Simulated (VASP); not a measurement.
# BeTe (Imm2) in VASP: further runs

BeTe is run at these levels: PBE; tasks: single point.

Everything below comes from runs of VASP 6.6.1. Logs are shortened: lines on timing, memory, paths and dates and some standing lists are left out, and cuts for length are marked.

### 1 The cell of the first run

The structure is orthorhombic, space group Imm2 (No. 44). Conventional cell: a = 3.948 Å, b = 4.054 Å, c = 5.733 Å, α = 90.00°, β = 90.00°, γ = 90.00°. Within 3.2 Å of Be (site symmetry mm2) lie 4 Te at 2.44 to 2.48 Å. Te (site symmetry mm2) has 4 Be at 2.44 to 2.48 Å within 3.2 Å.

### 2 Single point, PBE

INCAR

```
SYSTEM = BeTe
PREC = Accurate ; ENCUT = 600
EDIFF = 1E-6 ; ISMEAR = 0
SIGMA = 0.1 ; LREAL = .False.
LASPH = .True. ; NELM = 120
ALGO = Normal ; ISIF = 2
LWAVE = .False. ; LCHARG = .False.
GGA = PE ; NBANDS = 16
GGA_COMPAT = .False.
```

KPOINTS

```
Automatic mesh
0
Gamma
  4 4 4
  0 0 0
```

POSCAR

```
BeTe
1.0
    4.0537526140      0.0000000000      0.0000000000
    0.0000000000      5.7328719252      0.0000000000
    0.0000000000      0.0000000000      3.9479089194
Be Te
2 2
Direct
    0.0000000000      0.0000000000      0.0000000000
    0.5000000000      0.5000000000      0.5000000000
    0.0000000000      0.2500000000      0.5000000000
    0.5000000000      0.7500000000      0.0000000000
```

Potentials or basis: VASP PAW PBE potentials, release 64 (Be, Te).

Run with:

```console
$ cat potpaw_PBE.64/Be/POTCAR potpaw_PBE.64/Te/POTCAR > POTCAR
$ mpirun -np 1 vasp_std > vasp.out
```

OUTCAR:

```text
SYSTEM = BeTe
   PREC = Accurate
   ENCUT = 600
   EDIFF = 1E-6
   ISMEAR = 0
   LREAL = .False.
   LASPH = .True.
   NELM = 120
   ISIF = 2
   GGA = PE

 ion  position               nearest neighbor table
   1  0.000  0.000  0.000-   3 2.44   3 2.44   4 2.48   4 2.48
   2  0.500  0.500  0.500-   4 2.44   4 2.44   3 2.48   3 2.48
   3  0.000  0.250  0.500-   1 2.44   1 2.44   2 2.48   2 2.48
   4  0.500  0.750  0.000-   2 2.44   2 2.44   1 2.48   1 2.48

  LATTYP: Found a simple orthorhombic cell.
 ALAT       =     3.9479089194
 B/A-ratio  =     1.0268100650
 C/A-ratio  =     1.4521287198

  Lattice vectors:

 A1 = (   0.0000000000,   0.0000000000,   3.9479089194)
 A2 = (   4.0537526140,   0.0000000000,   0.0000000000)
 A3 = (   0.0000000000,   5.7328719252,   0.0000000000)

Analysis of symmetry for initial positions (statically):
=====================================================================
 Subroutine PRICEL returns following result:

  LATTYP: Found a body centered orthorhombic cell.
 ALAT       =     3.9479089194
 B/A-ratio  =     1.0268100650
 C/A-ratio  =     1.4521287198

  Lattice vectors:

 A1 = (  -2.0268763070,  -2.8664359626,  -1.9739544597)
 A2 = (   2.0268763070,  -2.8664359626,   1.9739544597)
 A3 = (  -2.0268763070,   2.8664359626,   1.9739544597)

   2 primitive cells build up your supercell.

 Routine SETGRP: Setting up the symmetry group for a
 simple orthorhombic supercell.

 Subroutine GETGRP returns: Found  4 space group operations
 (whereof  4 operations were pure point group operations)
 out of a pool of  8 trial point group operations.

The static configuration has the point symmetry C_2v.

Analysis of symmetry for dynamics (positions and initial velocities):
=====================================================================
 Subroutine PRICEL returns following result:

  LATTYP: Found a body centered orthorhombic cell.
 ALAT       =     3.9479089194
 B/A-ratio  =     1.0268100650
 C/A-ratio  =     1.4521287198

  Lattice vectors:

 A1 = (  -2.0268763070,  -2.8664359626,  -1.9739544597)
 A2 = (   2.0268763070,  -2.8664359626,   1.9739544597)
 A3 = (  -2.0268763070,   2.8664359626,   1.9739544597)

   2 primitive cells build up your supercell.

 Routine SETGRP: Setting up the symmetry group for a
 simple orthorhombic supercell.

 Subroutine GETGRP returns: Found  4 space group operations
 (whereof  4 operations were pure point group operations)
 out of a pool of  8 trial point group operations.

The dynamic configuration has the point symmetry C_2v.

 Subroutine INISYM returns: Found  4 space group operations
 (whereof  4 operations are pure point group operations),
 and found     2 'primitive' translations

----------------------------------------------------------------------------------------

                                     Primitive cell

  volume of cell :      45.8740

  direct lattice vectors                    reciprocal lattice vectors
    -2.026876307 -2.866435963 -1.973954460    -0.246685009 -0.174432643  0.000000000
     2.026876307 -2.866435963  1.973954460    -0.000000000 -0.174432643  0.253298650
    -2.026876307  2.866435963  1.973954460    -0.246685009  0.000000000  0.253298650

  length of vectors
     4.027552470  4.027552470  4.027552470     0.302126200  0.307549919  0.353572765

  position of ions in fractional coordinates (direct lattice)
     0.000000000  0.000000000  0.000000000
     0.750000000  0.250000000  0.500000000

  ion indices of the primitive-cell ions
   primitive index   ion index
                 1           1
                 2           3

----------------------------------------------------------------------------------------

 KPOINTS: Automatic mesh

Automatic generation of k-mesh.
 Grid dimensions read from file:
 generate k-points for:    4    4    4

 Generating k-lattice:

  Cartesian coordinates                     Fractional coordinates (reciprocal lattice)
     0.061671252  0.000000000  0.000000000     0.250000000  0.000000000  0.000000000
     0.000000000  0.043608161  0.000000000     0.000000000  0.250000000  0.000000000
     0.000000000  0.000000000  0.063324663     0.000000000  0.000000000  0.250000000

  Length of vectors
     0.061671252  0.043608161  0.063324663

  Shift w.r.t. Gamma in fractional coordinates (k-lattice)
     0.000000000  0.000000000  0.000000000

 Subroutine IBZKPT returns following result:
 ===========================================

 Found     27 irreducible k-points:

 Following reciprocal coordinates:
            Coordinates               Weight
  0.000000  0.000000  0.000000      1.000000
  0.250000  0.000000  0.000000      2.000000
  0.500000  0.000000  0.000000      1.000000
  0.000000  0.250000  0.000000      2.000000
  0.250000  0.250000  0.000000      4.000000
  0.500000  0.250000  0.000000      2.000000
[... 16 lines left out ...]
  0.250000  0.250000  0.500000      4.000000
  0.500000  0.250000  0.500000      2.000000
 [... further k-points ...]
   k-points           NKPTS =     27   k-points in BZ     NKDIM =     27   number of bands    NBANDS=     16
   number of dos      NEDOS =    301   number of ions     NIONS =      4
   total plane-waves  NPLWV =  49152
   dimension x,y,z NGX =    32 NGY =   48 NGZ =   32
   dimension x,y,z NGXF=    64 NGYF=   96 NGZF=   64
   ions per type =               2   2
   NGX,Y,Z   is equivalent  to a cutoff of  13.12, 13.92, 13.48 a.u.
   NGXF,Y,Z  is equivalent  to a cutoff of  26.25, 27.84, 26.95 a.u.
 SYSTEM =  BeTe
   PREC   = accura    normal or accurate (medium, high low for compatibility)
   ISTART =      0    job   : 0-new  1-cont  2-samecut
   ICHARG =      2    charge: 1-file 2-atom 10-const
   ISPIN  =      1    spin polarized calculation?
   LNONCOLLINEAR =      F non collinear calculations
   LSORBIT =      F    spin-orbit coupling
   LASPH  =      T    aspherical Exc in radial PAW
   ENCUT  =  600.0 eV  44.10 Ry    6.64 a.u.   8.10 11.45  7.88*2*pi/ulx,y,z
   NELM   =    120;   NELMIN=  2; NELMDL= -5     # of ELM steps
   EDIFF  = 0.1E-05   stopping-criterion for ELM
   LREAL  =      F    real-space projection
[... 7 lines left out ...]
   TEBEG  =    0.0;   TEEND  =   0.0 temperature during run
   PSTRESS=    0.0 pullay stress
   NELECT =      16.0000    total number of electrons
   NUPDOWN=      -1.0000    fix difference up-down
   EMIN   =  10.00;   EMAX   =-10.00  energy-range for DOS
   EFERMI =   0.00;   METHOD = LEGACY
   ISMEAR =     0;   SIGMA  =   0.10  broadening in eV -4-tet -1-fermi 0-gaus
   EFERMI_NEDOS =   21; number of points for ismear=-14 and -15
   IALGO  =     38    algorithm
   IMIX   =      4    mixing-type and parameters
     AMIX     =   0.40;   BMIX     =  1.00
     AMIX_MAG =   1.60;   BMIX_MAG =  1.00
  volume/ion in A,a.u.               =      22.94       154.79
  Fermi-wavevector in a.u.,A,eV,Ry     =   0.914638  1.728415 11.382129  0.836563
  Thomas-Fermi vector in A             =   2.039288
   LORBIT       =      0    0 simple, 1 ext, 2 COOP (PROOUT), +10 PAW based schemes
   GGA     = PE    functional components
   LHFCALC =     F    Hartree Fock is set to
   AEXX    =    0.0000 exact exchange contribution
   IVDW    =     0    specifies the selected vdW correction
   LEPSILON=     F    determine dielectric tensor
   LRPA    =     F    only Hartree local field effects (RPA)
 non-spin polarized calculation
 Gauss-broadening in eV      SIGMA  =   0.10
  energy-cutoff  :      600.00
  volume of cell :       91.75
 maximum number of plane-waves:      3084
   NGX = 17   NGY = 23   NGZ = 15

 number of electron      16.0000000 magnetization

 Free energy of the ion-electron system (eV)
  ---------------------------------------------------
  ext. energy  EPLUGINS =         0.00000000
  ---------------------------------------------------
  free energy    TOTEN  =       -15.18055961 eV

  energy without entropy =      -15.18055961  energy(sigma->0) =      -15.18055961

 E-fermi :   5.3348     XC(G=0):  -8.9446

 val. band max:        4.8842779962   @ k =   0.0000   0.0000   0.0000
 cond. band min:       6.8143582024   @ k =   0.5000   0.0000   0.5000
 fundamental gap:      1.9300802062
 Fermi energy:         5.3348063806

 k-point     1 :       0.0000    0.0000    0.0000
  band No.  band energies     occupation
      1      -7.3159      2.00000
      2      -5.6050      2.00000
      3      -0.2142      2.00000
      4       2.1959      2.00000
      5       2.4468      2.00000
      6       4.7558      2.00000
[... 8 lines left out ...]
     15      13.0913      0.00000
     16      14.2958      0.00000

 k-point     2 :       0.2500    0.0000    0.0000
  band No.  band energies     occupation
      1      -6.9606      2.00000
      2      -5.6393      2.00000
      3       0.1329      2.00000
      4       1.0603      2.00000
      5       2.5617      2.00000
      6       2.8288      2.00000
[... 8 lines left out ...]
     15      12.6291      0.00000
     16      12.9480      0.00000

 k-point     3 :       0.5000    0.0000    0.0000
  band No.  band energies     occupation
      1      -6.1443      2.00000
      2      -6.1443      2.00000
      3       0.5930      2.00000
      4       0.5930      2.00000
      5       1.6869      2.00000
      6       1.6869      2.00000
[... 8 lines left out ...]
     15      11.4500      0.00000
     16      11.4500      0.00000

 k-point     4 :       0.0000    0.2500    0.0000
  band No.  band energies     occupation
      1      -7.1300      2.00000
      2      -5.9557      2.00000
      3       0.4249      2.00000
      4       2.4379      2.00000
      5       2.6815      2.00000
      6       3.6736      2.00000
[... 8 lines left out ...]
     15      12.7833      0.00000
     16      13.1350      0.00000
[... 324 lines left out ...]
 k-point    22 :       0.0000    0.2500    0.5000
  band No.  band energies     occupation
      1      -6.0189      2.00000
      2      -6.0189      2.00000
      3      -0.1808      2.00000
      4      -0.1808      2.00000
      5       2.7587      2.00000
      6       2.7587      2.00000
[... 8 lines left out ...]
     15      12.6483      0.00000
     16      12.6483      0.00000

 k-point    23 :       0.2500    0.2500    0.5000
  band No.  band energies     occupation
      1      -5.7972      2.00000
      2      -5.7972      2.00000
      3       0.0614      2.00000
      4       0.0614      2.00000
      5       1.9552      2.00000
      6       1.9552      2.00000
[... 8 lines left out ...]
     15      11.5357      0.00000
     16      11.5357      0.00000

 k-point    24 :       0.5000    0.2500    0.5000
  band No.  band energies     occupation
      1      -5.5366      2.00000
      2      -5.5366      2.00000
      3       0.0375      2.00000
      4       0.0375      2.00000
      5       1.7762      2.00000
      6       1.7762      2.00000
[... 8 lines left out ...]
     15      12.9942      0.00000
     16      12.9942      0.00000

 [... further k-points ...]

------------------------ aborting loop because EDIFF is reached ----------------------------------------

  FORCE on cell =-STRESS in cart. coord.  units (eV):
  Direction    XX          YY          ZZ          XY          YZ          ZX
  --------------------------------------------------------------------------------------
  -------------------------------------------------------------------------------------
  Total       -0.7436104     -0.6944278      1.0633603      0.0000000      0.0000000      0.0000000
  in kB      -12.9855219    -12.1266566     18.5692516      0.0000000      0.0000000      0.0000000
  external PRESSURE =      -2.1809756 kB  Pullay stress =       0.0000000 kB

 VOLUME and BASIS-vectors are now :
 -----------------------------------------------------------------------------
  energy-cutoff  :      600.00
  volume of cell :       91.75
      direct lattice vectors                 reciprocal lattice vectors
     4.053752614  0.000000000  0.000000000     0.246685009  0.000000000  0.000000000
     0.000000000  5.732871925  0.000000000     0.000000000  0.174432643  0.000000000
     0.000000000  0.000000000  3.947908919     0.000000000  0.000000000  0.253298650

 POSITION                                       TOTAL-FORCE (eV/Angst)
 -----------------------------------------------------------------------------------
      0.00000      0.00000      0.00000        -0.000000     -0.100772      0.000000
      2.02688      2.86644      1.97395         0.000000     -0.100772      0.000000
      0.00000      1.43322      1.97395         0.000000      0.100772      0.000000
      2.02688      4.29965      0.00000        -0.000000      0.100772     -0.000000
 -----------------------------------------------------------------------------------
    total drift:                                0.000000      0.000376     -0.000000

  FREE ENERGIE OF THE ION-ELECTRON SYSTEM (eV)
  ---------------------------------------------------
  free  energy   TOTEN  =       -15.1805596056 eV

  energy  without entropy=      -15.1805596056  energy(sigma->0) =      -15.18055961
```

Run time: 19 s. Hardware: 1 thread of Intel Xeon 6975P-C (Granite Rapids), shared host; peak memory 0.23 GiB.

Results:

```
Free energy            : -15.1806 eV
Pressure               : -0.2 GPa
Largest force          : 0.101 eV/Å
Band gap on the k mesh : 1.93 eV
```

Forces on the atoms (eV/Å):
```
Be   0.000 -0.101  0.000
Be   0.000 -0.101  0.000
Te   0.000  0.101  0.000
Te   0.000  0.101  0.000
```

Stress tensor (GPa, compression positive):
```
-1.30  0.00  0.00
 0.00 -1.21  0.00
 0.00  0.00  1.86
```

Levels at points of the mesh, in eV from the valence-band top:
```csv
k point,band 4,band 5,band 6,band 7,band 8,band 9,band 10,band 11,band 12,band 13
"(0.00, 0.00, 0.00)",-2.69,-2.44,-0.13,-0.10,0.00,1.99,2.73,3.35,3.39,3.70
"(0.50, 0.00, 0.00)",-4.29,-3.20,-3.20,-1.11,-1.11,3.84,3.84,5.53,5.53,6.01
"(0.00, 0.50, 0.00)",-2.97,-1.75,-1.75,-1.53,-1.53,2.61,2.61,4.32,4.32,6.23
"(0.50, 0.50, 0.00)",-5.44,-1.16,-1.16,-1.05,-1.05,3.00,3.00,4.45,4.45,4.70
"(0.00, 0.00, 0.50)",-4.39,-3.14,-3.14,-1.23,-1.23,3.64,3.64,5.30,5.30,5.90
"(0.50, 0.00, 0.50)",-5.03,-2.66,-2.66,-2.64,-2.64,1.93,1.93,2.59,2.59,9.41
"(0.00, 0.50, 0.50)",-5.46,-1.28,-1.28,-1.17,-1.17,2.83,2.83,4.43,4.43,4.54
"(0.50, 0.50, 0.50)",-4.55,-3.63,-3.63,-3.15,-3.15,5.09,5.09,5.33,5.33,5.40
```

Caveat: spin-orbit coupling is left out, which moves the levels of the heavy elements.

### 3 Single point, PBE

INCAR

```
ALGO     = Normal         # electronic algorithm
EDIFF    = 1E-6           # SCF threshold, eV
ENCUT    = 600            # plane-wave cutoff, eV
GGA      = PE             # functional
GGA_COMPAT= False        
ISIF     = 2              # what is computed and relaxed
ISMEAR   = 0              # smearing method
LASPH    = True           # aspherical terms in the spheres
LCHARG   = False          # write CHGCAR
LREAL    = False          # projectors in reciprocal space
LWAVE    = False          # write WAVECAR
NBANDS   = 16             # bands
NELM     = 120            # most SCF steps
PREC     = Accurate       # precision mode
SIGMA    = 0.02           # smearing width, eV
```

KPOINTS

```
k-points
0
Gamma
  8 6 8
```

POSCAR is that of step 2.

Potentials or basis: VASP PAW PBE potentials, release 64 (Be, Te).

Run with:

```console
$ cat potpaw_PBE.64/Be/POTCAR potpaw_PBE.64/Te/POTCAR > POTCAR
$ mpirun -np 1 vasp_std > vasp.out
```

It took 53 s on 1 thread of Intel Xeon 6975P-C (Granite Rapids), shared host; peak memory 0.32 GiB.

Results (log left out):

| Item | Value |
| --- | --- |
| Free energy | -15.2353 eV |
| Pressure | -0.4 GPa |
| Largest force | 0.104 eV/Å |
| Band gap on the k mesh | 1.93 eV |

Forces in eV/Å, atoms in the order of the input:
```
Be   0.000 -0.104  0.000
Be   0.000 -0.104  0.000
Te   0.000  0.104  0.000
Te   0.000  0.104  0.000
```

Stress tensor (GPa, compression positive):
```
-1.63  0.00  0.00
 0.00 -0.94  0.00
 0.00  0.00  1.45
```

Levels at points of the mesh, in eV from the valence-band top:
```tsv
k point	band 6	band 7	band 8	band 9	band 10	band 11
(0.00, 0.00, 0.00)	-0.13	-0.10	0.00	1.99	2.73	3.35
(0.50, 0.00, 0.00)	-3.20	-1.11	-1.11	3.84	3.84	5.53
(0.00, 0.50, 0.00)	-1.75	-1.53	-1.53	2.61	2.61	4.32
(0.50, 0.50, 0.00)	-1.16	-1.05	-1.05	3.00	3.00	4.45
(0.00, 0.00, 0.50)	-3.14	-1.23	-1.23	3.64	3.64	5.30
(0.50, 0.00, 0.50)	-2.66	-2.64	-2.64	1.93	1.93	2.59
(0.00, 0.50, 0.50)	-1.28	-1.17	-1.17	2.84	2.84	4.43
(0.50, 0.50, 0.50)	-3.63	-3.15	-3.15	5.09	5.09	5.33
```

Caveat: spin-orbit coupling is left out, which moves the levels of the heavy elements.

### 4 Single point, PBE

This run uses another cell than the first one, of 23.15 Å³/atom.

INCAR

```
PREC = Accurate
ENCUT = 600
EDIFF = 1E-6
ISMEAR = 0
SIGMA = 0.02
LREAL = F
LASPH = T
NELM = 120
ALGO = Normal
ISIF = 2
LWAVE = F
LCHARG = F
GGA = PE
NBANDS = 16
GGA_COMPAT = F
```

KPOINTS

```
regular mesh
0
Gamma
  8 6 8
```

POSCAR

```
BeTe
1.0
    4.0537526140      0.0000000000      0.0000000000
    0.0000000000      5.7328719252      0.0000000000
    0.0000000000      0.0000000000      3.9838284440
Be Te
2 2
Direct
    0.0000000000     -0.0009022650      0.0000000000
    0.5000000000      0.4990977350      0.5000000000
    0.0000000000      0.2509022650      0.5000000000
    0.5000000000      0.7509022650      0.0000000000
```

Run with:

```console
$ cat potpaw_PBE.64/Be/POTCAR potpaw_PBE.64/Te/POTCAR > POTCAR
$ mpirun -np 1 vasp_std > vasp.out
```

It took 52 s on 1 thread of Intel Xeon 6975P-C (Granite Rapids), shared host; peak memory 0.32 GiB.

Results (log left out):

| Quantity | Value |
| --- | --- |
| Free energy | -15.2405 eV |
| Pressure | -0.9 GPa |
| Band gap on the k mesh | 1.96 eV |

Stress tensor (GPa, compression positive):
```
-1.56  0.00  0.00
 0.00 -1.26  0.00
 0.00  0.00  0.13
```

Levels at points of the mesh, in eV from the valence-band top:
```tsv
k point	band 4	band 5	band 6	band 7	band 8	band 9	band 10	band 11	band 12	band 13
(0.00, 0.00, 0.00)	-2.65	-2.46	-0.12	-0.11	0.00	2.00	2.70	3.39	3.47	3.64
(0.50, 0.00, 0.00)	-4.28	-3.14	-3.14	-1.12	-1.12	3.79	3.79	5.45	5.45	6.02
(0.00, 0.50, 0.00)	-2.93	-1.72	-1.72	-1.55	-1.55	2.60	2.60	4.30	4.30	6.24
(0.50, 0.50, 0.00)	-5.40	-1.17	-1.17	-1.05	-1.05	2.96	2.96	4.51	4.51	4.62
(0.00, 0.00, 0.50)	-4.31	-3.10	-3.10	-1.24	-1.24	3.63	3.63	5.35	5.35	5.90
(0.50, 0.00, 0.50)	-4.99	-2.62	-2.62	-2.60	-2.60	1.96	1.96	2.61	2.61	9.37
(0.00, 0.50, 0.50)	-5.39	-1.21	-1.21	-1.18	-1.18	2.84	2.84	4.49	4.49	4.50
(0.50, 0.50, 0.50)	-4.50	-3.59	-3.59	-3.11	-3.11	5.13	5.13	5.34	5.34	5.44
```

Caveat: spin-orbit coupling is left out, which moves the levels of the heavy elements. A k mesh can miss the band edges.

### 5 Summary

| cell | k mesh | smearing | gap on the mesh (eV) | pressure (GPa) | largest force (eV/Å) |
| --- | --- | --- | --- | --- | --- |
| a = 4.054, b = 5.733, c = 3.948 Å, 4 atoms | 4 × 4 × 4 | gaussian 0.1 eV | 1.93 | -0.2 | 0.10 |
| a = 4.054, b = 5.733, c = 3.948 Å, 4 atoms | 8 × 6 × 8 | gaussian 0.02 eV | 1.93 | -0.4 | 0.10 |
| a = 4.054, b = 5.733, c = 3.984 Å, 4 atoms | 8 × 6 × 8 | gaussian 0.02 eV | 1.96 | -0.9 | - |

Alike in all rows: task single point; level PBE; potentials or basis VASP PAW PBE potentials, release 64 (Be, Te); no spin polarisation; cutoff (eV) 600.

Caveats: spin-orbit coupling is left out, which moves the levels of the heavy elements.

Total energies depend on the potentials used, so only differences within one code and one set of settings carry meaning.
